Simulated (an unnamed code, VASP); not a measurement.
# CaF in VASP and in the unnamed code

Contents of INCAR:

```
ALGO = Normal
EDIFF = 1E-7
EDIFFG = -0.04
ENCUT = 1350
GGA = PE
GGA_COMPAT = False
IBRION = 2
ISIF = 3
ISMEAR = 0
LASPH = True
LCHARG = False
LREAL = False
LWAVE = False
NELM = 120
NELMIN = 4
NSW = 90
PREC = Accurate
SIGMA = 0.1
```

Contents of KPOINTS:

```
k-points
0
Gamma
  6 6 4
```

File POSCAR:

```
CaF
1.0
    2.9009947000      0.0000000000      0.0000000000
    0.0000000000      2.9009947000      0.0000000000
    0.0000000000      0.0000000000      4.4192152700
Ca F
1 1
Direct
    0.0000000000      0.0000000000      0.5000000000
    0.0000000000      0.0000000000      0.0000000000
```

Input for the unnamed code:

```yaml
crystal:
  lattice:
    - [2.9009947, 0.0, 0.0]
    - [0.0, 2.9009947, 0.0]
    - [0.0, 0.0, 4.41921527]
  atoms:
    - { symbol: Ca, position: [0.0, 0.0, 0.5] }
    - { symbol: F, position: [0.0, 0.0, 0.0] }
basis:
  ecutwfc: 420
kpoints:
  mp_grid: { grid: [6, 6, 4] }
hamiltonian:
  xc: pbe
scf:
  occupations: { method: gaussian, width: 0.1 }
  lower_state_search: "off"
output:
  forces: true
  stress: true
  eigenvalues: true
relax:
  adjacent_minimum: "off"
  f_tol: 0.04
  max_steps: 70
  cell: { stress_tol: 0.4 }
```

Alike in both runs: task relaxation of cell and atoms; functional PBE; k mesh 6 × 6 × 4; occupations gaussian, width 0.1 eV; no spin polarisation.

```csv
,VASP,unnamed code
version,VASP 6.6.1,unnamed code
potentials or method,"VASP PAW PBE potentials, release 64 (Ca_sv, F_h)","scalar-relativistic, plane waves, PAW"
plane-wave cutoff (eV),1350,420
valence electrons in the cell,17,17
```

```tsv
	VASP	unnamed code	unnamed code less VASP
gap on the k mesh at the Fermi level, each at its own relaxed structure (eV)	none	none	-
relaxed volume (Å³/atom)	31.42	33.45	+2.034
relaxed length of the cell vector where the two differ most in proportion (Å)	3.834	3.961	+0.1268
```

A gap of «none» marks a metal or a gap that the smearing closes. One of these differences is far larger than is usual between the two programs; its cause wasn't traced.

The k mesh is coarse, so the values compare programs but aren't converged. Noted on VASP's run: the volume moved by over 15 %.

Time and hardware:

|  | VASP | unnamed code |
| --- | --- | --- |
| wall time | not given | 9.3 s |
| run on | 1 core | 1 thread |
| processor | Intel Xeon Platinum 8375C (Ice Lake) | AMD EPYC 9R14 (Zen 4) |
| launch command | `mpirun -np 1 vasp_std > vasp.out` | `dft run input.yaml --threads 1 --pin off --max-ram 2560MiB --backend cpu --events-out ev --progress --plain --runs-dir out` |

Each run was timed once on a host shared with other jobs, which can slow it. The unnamed code's time covers its whole relaxation, of 14 steps. The unnamed code was a development build.
